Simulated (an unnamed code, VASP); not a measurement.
# Two plane-wave programs on Ta2N

```
CELL_PARAMETERS angstrom
5.30050 0.00000 0.00000
-2.65025 4.59036 0.00000
0.00000 0.00000 4.75242
ATOMIC_POSITIONS crystal
Ta 0.65498 0.65498 0.75260
Ta 0.00000 0.34502 0.75260
Ta 0.34502 0.00000 0.75260
Ta 0.34502 0.34502 0.24740
Ta 0.00000 0.65498 0.24740
Ta 0.65498 0.00000 0.24740
N 0.66667 0.33333 0.50000
N 0.33333 0.66667 0.50000
N 0.00000 0.00000 0.00000
```

Alike in both runs: task single point; functional LDA; k mesh 9 × 9 × 8; occupations gaussian, width 0.15 eV; no spin polarisation.

|  | VASP | unnamed code |
| --- | --- | --- |
| version | VASP 6.6.1 | unnamed code |
| potentials or method | VASP PAW LDA potentials, release 64 (Ta_pv, N), cutoff 520 eV | scalar-relativistic, plane waves, PAW |
| valence electrons in the cell | 81 | 93 |

|  | VASP | unnamed code | unnamed code less VASP |
| --- | --- | --- | --- |
| gap on the k mesh at the Fermi level (eV) | none | none | - |
| pressure (GPa) | 2.9 | 1.4 | -1.59 |
| traceless stress, the component that is largest in VASP (GPa) | 8.53 | 8.54 | +0.001 |
| rms of the force components (eV/Å) | 0.799 | 0.793 | -0.0063 |

LDA's correlation is that of Perdew and Zunger in VASP and of Perdew and Wang (1992) in the unnamed code. Atom by atom the forces differ by 0.011 eV/Å (rms over components). A gap of «none» marks a metal or a gap that the smearing closes. VASP's potentials hold 81 valence electrons a cell and the unnamed code's 93, so a difference there can come from the potentials and not from the codes.

Spin-orbit coupling is off throughout.

Cost of the runs:

|  | VASP | unnamed code |
| --- | --- | --- |
| wall time | not given | 7.8 s |
| run on | 1 core | 4 threads |
| processor | Intel Xeon 6975P-C (Granite Rapids) | AMD EPYC 7R43 (Zen 3) |
| launch command | `mpirun -np 1 vasp_std > vasp.out` | `dft run input.yaml --threads 4 --pin off --max-ram 8192MiB --backend cpu --events-out ev --progress --plain --runs-dir out` |

Each run was timed once on a host shared with other jobs, which can slow it. A run may also have computed things that aren't shown. The unnamed code was a development build.
